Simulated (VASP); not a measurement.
# CuI (F-43m) in VASP: notebook, part 2 of 2

VASP 6.6.1. Earlier steps stand in the parts before.

## 3. Single point, r2SCAN

This run uses another cell than the first one, of 22.31 Å³/atom.

The input, POSCAR:

```
CuI
1.0
    0.0000000000      2.8150652614      2.8150652614
    2.8150652614      0.0000000000      2.8150652614
    2.8150652614      2.8150652614      0.0000000000
Cu I
1 1
Direct
    0.7500000000      0.7500000000      0.7500000000
    0.0000000000      0.0000000000      0.0000000000
```

The input, INCAR.step1:

```
SYSTEM = CuI
PREC = Accurate
ENCUT = 520
ISMEAR = 0
SIGMA = 0.01
LREAL = .FALSE.
LASPH = .TRUE.
NELM = 80
NBANDS = 16
GGA = PE
ALGO = Normal
EDIFF = 1E-4
LWAVE = .TRUE.
LCHARG = .FALSE.
```

The input, INCAR.step2:

```
SYSTEM = CuI
PREC = Accurate
ENCUT = 520
EDIFF = 1E-7
ISMEAR = 0
SIGMA = 0.01
LREAL = .FALSE.
LASPH = .TRUE.
NELM = 80
ALGO = Normal
ISIF = 2
LWAVE = .FALSE.
LCHARG = .FALSE.
METAGGA = R2SCAN
LMIXTAU = .TRUE.
NBANDS = 16
ISTART = 1
```

The input, KPOINTS:

```
regular mesh
0
G
  6 6 6
  0 0 0
```

Potentials or basis: VASP PAW PBE potentials, release 64 (Cu, I).

The run is started by

```bash
$ cat potpaw_PBE.64/Cu/POTCAR potpaw_PBE.64/I/POTCAR > POTCAR
$ cp INCAR.step1 INCAR
$ mpirun -np 1 vasp_std > vasp.out
$ cp INCAR.step2 INCAR
$ mpirun -np 1 vasp_std > vasp.out
```

OUTCAR:

```text
SYSTEM = CuI
   PREC = Accurate
   ENCUT = 520
   EDIFF = 1E-7
   ISMEAR = 0
   LREAL = .FALSE.
   LASPH = .TRUE.
   NELM = 80
   ISIF = 2
   METAGGA = R2SCAN
   ISTART = 1

 ion  position               nearest neighbor table
   1  0.750  0.750  0.750-   2 2.44   2 2.44   2 2.44   2 2.44
   2  0.000  0.000  0.000-   1 2.44   1 2.44   1 2.44   1 2.44

  LATTYP: Found a face centered cubic cell.
 ALAT       =     5.6301305228

  Lattice vectors:

 A1 = (   0.0000000000,   2.8150652614,   2.8150652614)
 A2 = (   2.8150652614,   0.0000000000,   2.8150652614)
 A3 = (   2.8150652614,   2.8150652614,   0.0000000000)

Analysis of symmetry for initial positions (statically):
=====================================================================
 Subroutine PRICEL returns:
 Original cell was already a primitive cell.

 Routine SETGRP: Setting up the symmetry group for a
 face centered cubic supercell.

 Subroutine GETGRP returns: Found 24 space group operations
 (whereof 24 operations were pure point group operations)
 out of a pool of 48 trial point group operations.

The static configuration has the point symmetry T_d .

Analysis of symmetry for dynamics (positions and initial velocities):
=====================================================================
 Subroutine PRICEL returns:
 Original cell was already a primitive cell.

 Routine SETGRP: Setting up the symmetry group for a
 face centered cubic supercell.

 Subroutine GETGRP returns: Found 24 space group operations
 (whereof 24 operations were pure point group operations)
 out of a pool of 48 trial point group operations.

The dynamic configuration has the point symmetry T_d .

 Subroutine INISYM returns: Found 24 space group operations
 (whereof 24 operations are pure point group operations),
 and found     1 'primitive' translations

[... 103 lines left out ...]
   IMIX   =      4    mixing-type and parameters
     AMIX     =   0.40;   BMIX     =  1.00
     AMIX_MAG =   1.60;   BMIX_MAG =  1.00
  volume/ion in A,a.u.               =      22.31       150.54
  Fermi-wavevector in a.u.,A,eV,Ry     =   1.209671  2.285946 19.909452  1.463303
  Thomas-Fermi vector in A             =   2.345241
   LORBIT       =      0    0 simple, 1 ext, 2 COOP (PROOUT), +10 PAW based schemes
   METAGGA = R2SCAN    functional components
   LHFCALC =     F    Hartree Fock is set to
   AEXX    =    0.0000 exact exchange contribution
   IVDW    =     0    specifies the selected vdW correction
   LEPSILON=     F    determine dielectric tensor
   LRPA    =     F    only Hartree local field effects (RPA)
 non-spin polarized calculation
 Gauss-broadening in eV      SIGMA  =   0.01
  energy-cutoff  :      520.00
  volume of cell :       44.62
 maximum number of plane-waves:      1243
 NGX is ok and might be reduce to    30

 number of electron      18.0000014 magnetization

 Free energy of the ion-electron system (eV)
  ---------------------------------------------------
  ext. energy  EPLUGINS =         0.00000000
  ---------------------------------------------------
  free energy    TOTEN  =       -35.41333386 eV

  energy without entropy =      -35.41333386  energy(sigma->0) =      -35.41333386

 E-fermi :   7.0484     XC(G=0): -10.5905

 val. band max:        7.0056275514   @ k =   0.0000   0.0000   0.0000
 cond. band min:       9.3903186321   @ k =   0.0000   0.0000   0.0000
 fundamental gap:      2.3846910807
 Fermi energy:         7.0483551305

 k-point     1 :       0.0000    0.0000    0.0000
  band No.  band energies     occupation
      1      -8.9706      2.00000
      2       1.9761      2.00000
      3       1.9761      2.00000
      4       1.9761      2.00000
      5       4.0078      2.00000
      6       4.0078      2.00000
[... 281 lines left out ...]
      3       1.2602      2.00000
      4       1.9108      2.00000
      5       3.8655      2.00000
      6       3.9427      2.00000
[... 8 lines left out ...]
     15      20.0444      0.00000
     16      20.8496      0.00000

------------------------ aborting loop because EDIFF is reached ----------------------------------------

  FORCE on cell =-STRESS in cart. coord.  units (eV):
  Direction    XX          YY          ZZ          XY          YZ          ZX
  --------------------------------------------------------------------------------------
  -------------------------------------------------------------------------------------
  Total        4.1318612      4.1318612      4.1318612      0.0000000      0.0000000      0.0000000
  in kB      148.3750606    148.3750606    148.3750606      0.0000000      0.0000000      0.0000000
  external PRESSURE =     148.3750606 kB  Pullay stress =       0.0000000 kB

 VOLUME and BASIS-vectors are now :
 -----------------------------------------------------------------------------
  energy-cutoff  :      520.00
  volume of cell :       44.62
      direct lattice vectors                 reciprocal lattice vectors
     0.000000000  2.815065261  2.815065261    -0.177615776  0.177615776  0.177615776
     2.815065261  0.000000000  2.815065261     0.177615776 -0.177615776  0.177615776
     2.815065261  2.815065261  0.000000000     0.177615776  0.177615776 -0.177615776

 POSITION                                       TOTAL-FORCE (eV/Angst)
 -----------------------------------------------------------------------------------
      4.22260      4.22260      4.22260         0.000000      0.000000      0.000000
      0.00000      0.00000      0.00000        -0.000000     -0.000000     -0.000000
 -----------------------------------------------------------------------------------
    total drift:                                0.000022      0.000022      0.000022

  FREE ENERGIE OF THE ION-ELECTRON SYSTEM (eV)
  ---------------------------------------------------
  free  energy   TOTEN  =       -35.4133338600 eV

  energy  without entropy=      -35.4133338600  energy(sigma->0) =      -35.41333386
```

OUTCAR.step1:

```text
SYSTEM = CuI
   PREC = Accurate
   ENCUT = 520
   ISMEAR = 0
   LREAL = .FALSE.
   LASPH = .TRUE.
[... 515 lines left out ...]
      4.22260      4.22260      4.22260        -0.000000      0.000000      0.000000
      0.00000      0.00000      0.00000         0.000000     -0.000000     -0.000000
 -----------------------------------------------------------------------------------
    total drift:                               -0.000001     -0.000001     -0.000000

  FREE ENERGIE OF THE ION-ELECTRON SYSTEM (eV)
  ---------------------------------------------------
  free  energy   TOTEN  =        -5.0874518917 eV

  energy  without entropy=       -5.0874518917  energy(sigma->0) =       -5.08745189
```

Wall time 77 s (1 thread of Intel Xeon Platinum 8259CL at 2.50GHz (Skylake/Cascade Lake), shared host); peak memory 0.17 GiB.

Results:

- Free energy: -35.4133 eV
- Pressure: 14.8 GPa
- Band gap on the k mesh: 2.38 eV

Levels at points of the mesh, in eV from the valence-band top:
```tsv
k point	band 6	band 7	band 8	band 9	band 10	band 11	band 12	band 13
(0.00, 0.00, 0.00)	-3.00	0.00	0.00	0.00	2.38	4.90	4.90	4.90
(0.50, 0.00, 0.00)	-2.96	-2.90	-1.16	-1.16	2.73	5.51	5.51	7.90
(0.50, 0.50, 0.00)	-2.87	-2.86	-2.48	-2.48	2.45	2.91	11.63	11.63
```

Caveat: the cell stands under pressure; the PAW data sets were made with another functional, which shifts forces and pressure a little; spin-orbit coupling is left out, which moves the levels of the heavy elements. A k mesh can miss the band edges.

## 4. Relaxation of cell and atoms, r2SCAN, target pressure 1 GPa, at which the enthalpy is minimised

This run uses another cell than the first one, of 27.32 Å³/atom.

The input, POSCAR:

```
CuI
1.0
    0.0000000000      3.0116922592      3.0116922592
    3.0116922592      0.0000000000      3.0116922592
    3.0116922592      3.0116922592      0.0000000000
Cu I
1 1
Direct
    0.7500000000      0.7500000000      0.7500000000
    0.0000000000      0.0000000000      0.0000000000
```

The input, INCAR.step1:

```
SYSTEM = CuI
  PREC = Accurate
  ENCUT = 600
  ISMEAR = 0
  SIGMA = 0.01
  LREAL = .FALSE.
  LASPH = .TRUE.
  NELM = 60
  GGA = PE
  ALGO = Normal
  EDIFF = 1E-4
  LWAVE = .TRUE.
  LCHARG = .FALSE.
```

The input, INCAR.step2:

```
SYSTEM = CuI
  PREC = Accurate
  ENCUT = 600
  EDIFF = 1E-6
  ISMEAR = 0
  SIGMA = 0.01
  LREAL = .FALSE.
  LASPH = .TRUE.
  NELM = 60
  ALGO = Normal
  ISIF = 3
  LWAVE = .FALSE.
  LCHARG = .FALSE.
  METAGGA = R2SCAN
  LMIXTAU = .TRUE.
  IBRION = 2
  NSW = 100
  EDIFFG = -0.002
  PSTRESS = 10.0
  ISTART = 1
```

The input, KPOINTS:

```
Automatic mesh
0
G
  6 6 6
  0 0 0
```

The run is started by

```bash
$ cat potpaw_PBE.64/Cu/POTCAR potpaw_PBE.64/I/POTCAR > POTCAR
$ cp INCAR.step1 INCAR
$ mpirun -np 1 vasp_std > vasp.out
$ cp INCAR.step2 INCAR
$ mpirun -np 1 vasp_std > vasp.out
```

It took 4.1 min on 1 thread of Intel Xeon Platinum 8259CL at 2.50GHz (Skylake/Cascade Lake), shared host; peak memory 0.23 GiB.

The run converged. Its results:

| Item | Value |
| --- | --- |
| Free energy | -35.7916 eV |
| Relaxed volume | 26.72 Å³/atom |
| Relaxed cell | a = 4.228 Å, b = 4.228 Å, c = 4.228 Å, α = 60.00°, β = 60.00°, γ = 60.00° |
| Space group after relaxing (to 0.1 Å) | F-43m (No. 216) |
| Energy change on relaxing (the run minimises the enthalpy) | +1.8 meV/atom |
| Ionic steps | 11 |
| Pressure after relaxing | 1.0 GPa |
| Band gap on the k mesh | 1.74 eV |

Step by step:
| step | energy change (eV) | largest force (eV/Å) | pressure (GPa) | volume (Å³) |
| --- | --- | --- | --- | --- |
| 1 | 0.0000 | 0.0000 | -0.06 | 54.63 |
| 2 | 0.0051 | 0.0000 | 1.16 | 53.22 |
| 3 | 0.0037 | 0.0000 | 1.02 | 53.43 |
| 4 | 0.0035 | 0.0000 | 0.97 | 53.45 |
| 5 | 0.0035 | 0.0000 | 1.05 | 53.45 |
| 6 | 0.0035 | 0.0000 | 0.95 | 53.45 |
| 7 | 0.0035 | 0.0000 | 0.98 | 53.45 |
| 8 | 0.0035 | 0.0000 | 0.98 | 53.45 |
| 9 | 0.0035 | 0.0000 | 0.99 | 53.45 |
| 10 | 0.0035 | 0.0000 | 0.99 | 53.45 |
| 11 | 0.0035 | 0.0000 | 0.99 | 53.45 |

Final structure:
```cif
data_structure
_symmetry_space_group_name_H-M 'P 1'
_symmetry_Int_Tables_number 1
_cell_length_a 4.2282
_cell_length_b 4.2282
_cell_length_c 4.2282
_cell_angle_alpha 60.000
_cell_angle_beta 60.000
_cell_angle_gamma 60.000
_cell_volume 53.45
loop_
_atom_site_label
_atom_site_type_symbol
_atom_site_fract_x
_atom_site_fract_y
_atom_site_fract_z
_atom_site_occupancy
Cu1 Cu 0.75000 0.75000 0.75000 1
I1 I 0.00000 0.00000 0.00000 1
```

Levels at points of the mesh, in eV from the valence-band top:
| k point | band 6 | band 7 | band 8 | band 9 | band 10 | band 11 | band 12 | band 13 |
| --- | --- | --- | --- | --- | --- | --- | --- | --- |
| (0.00, 0.00, 0.00) | -2.01 | 0.00 | 0.00 | 0.00 | 1.74 | 5.19 | 5.19 | 5.19 |
| (0.50, 0.00, 0.00) | -1.99 | -1.95 | -0.78 | -0.78 | 2.58 | 5.71 | 5.71 | 7.79 |
| (0.50, 0.50, 0.00) | -1.93 | -1.92 | -1.65 | -1.65 | 2.86 | 3.16 | 10.11 | 10.63 |

Caveat: the cell is relaxed towards a set pressure, so the run minimises the enthalpy, not the energy; the PAW data sets were made with another functional, which shifts forces and pressure a little; spin-orbit coupling is left out, which moves the levels of the heavy elements.

## 5. Overview

| task | cell | cutoff (eV) | gap on the mesh (eV) | pressure (GPa) |
| --- | --- | --- | --- | --- |
| single point | a = 4.228 Å, angles 60.0°, 2 atoms | 520 | 1.74 | 1.0 |
| single point | a = 3.981 Å, angles 60.0°, 2 atoms | 520 | 2.38 | 14.8 |
| relaxation of cell and atoms | relaxed to 1 GPa from a = 4.259 Å, angles 60.0°, 2 atoms | 600 | 1.74 | 1.0 |

Alike in all rows: level r2SCAN; potentials or basis VASP PAW PBE potentials, release 64 (Cu, I); no spin polarisation; k mesh 6 × 6 × 6; smearing gaussian 0.01 eV.

Caveats: the PAW data sets were made with another functional, which shifts forces and pressure a little; spin-orbit coupling is left out, which moves the levels of the heavy elements; the cell stands under pressure (at least some runs); the cell is relaxed towards a set pressure, so the run minimises the enthalpy, not the energy (at least some runs).

Absolute energies hang on the potentials; compare differences alone.
